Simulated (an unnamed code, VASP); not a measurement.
# Zr2AlN3 in VASP and in the unnamed code

The input INCAR:

```
  PREC = Accurate
  ENCUT = 600
  EDIFF = 1E-7
  ISMEAR = 0
  SIGMA = 0.1
  LREAL = F
  LASPH = T
  NELM = 100
  ALGO = Normal
  ISIF = 3
  LWAVE = F
  LCHARG = F
  GGA = PE
  IBRION = 2
  NSW = 90
  EDIFFG = -0.04
```

Contents of KPOINTS:

```
Automatic mesh
0
Gamma
  6 6 2
```

Contents of POSCAR:

```
Zr2AlN3
1.0
    3.3576657200      0.0000000000      0.0000000000
   -1.6788328600      2.9078238100      0.0000000000
    0.0000000000      0.0000000000      8.2245677400
Zr Al N
2 1 3
Direct
    0.6666666700      0.3333333300      0.3333333300
    0.3333333300      0.6666666700      0.6666666700
    0.0000000000      0.0000000000      0.0000000000
    0.3333333300      0.6666666700      0.1666666700
    0.0000000000      0.0000000000      0.5000000000
    0.6666666700      0.3333333300      0.8333333300
```

Input for the unnamed code:

```yaml
crystal:
  lattice:
    - [3.35766572, 0.0, 0.0]
    - [-1.67883286, 2.90782381, 0.0]
    - [0.0, 0.0, 8.22456774]
  atoms:
    - { symbol: Zr, position: [0.66666667, 0.33333333, 0.33333333] }
    - { symbol: Zr, position: [0.33333333, 0.66666667, 0.66666667] }
    - { symbol: Al, position: [0.0, 0.0, 0.0] }
    - { symbol: "N", position: [0.33333333, 0.66666667, 0.16666667] }
    - { symbol: "N", position: [0.0, 0.0, 0.5] }
    - { symbol: "N", position: [0.66666667, 0.33333333, 0.83333333] }
basis:
  ecutwfc: 420
kpoints:
  mp_grid: { grid: [6, 6, 2] }
hamiltonian:
  xc: pbe
scf:
  occupations: { method: gaussian, width: 0.1 }
  lower_state_search: "off"
output:
  forces: true
  stress: true
  eigenvalues: true
relax:
  adjacent_minimum: "off"
  f_tol: 0.04
  max_steps: 70
  cell: { stress_tol: 0.4 }
```

Alike in both runs: task relaxation of cell and atoms; functional PBE; k mesh 6 × 6 × 2; occupations gaussian, width 0.1 eV; no spin polarisation.

|  | VASP | unnamed code |
| --- | --- | --- |
| version | VASP 6.6.1 | unnamed code |
| potentials or method | VASP PAW PBE potentials, release 64 (Zr_sv, Al, N) | scalar-relativistic, plane waves, PAW |
| plane-wave cutoff (eV) | 600 | 420 |
| valence electrons in the cell | 42 | 42 |

The unnamed code gave:

```
gap on the k mesh at the Fermi level, each at its own relaxed structure (eV)  : none
relaxed volume (Å³/atom)                                                      : 11.03
relaxed length of the cell vector where the two differ most in proportion (Å) : 3.137
```

Estimate VASP's values.

gap on the k mesh at the Fermi level, each at its own relaxed structure (eV): none; relaxed volume (Å³/atom): 11.03; relaxed length of the cell vector where the two differ most in proportion (Å): 3.138.

A gap of «none» marks a metal or a gap that the smearing closes.

The k mesh is coarse, so the values compare programs but aren't converged. Noted on VASP's run: the volume moved by over 15 %.

Cost of the runs:

|  | VASP | unnamed code |
| --- | --- | --- |
| wall time | not given | 36 s |
| run on | 1 core | 1 thread |
| processor | Intel Xeon 6975P-C (Granite Rapids) | Intel Xeon at 2.5 GHz (Skylake/Cascade Lake) |
| launch command | `mpirun -np 1 vasp_std > vasp.out` | `dft run input.yaml --threads 1 --pin off --max-ram 2560MiB --backend cpu --events-out ev --progress --plain --runs-dir out` |

Each time is that of a single run on a host shared with other jobs, which can slow it. The unnamed code's time covers its whole relaxation, of 9 steps. The unnamed code was a development build. These times show the scale of the cost.
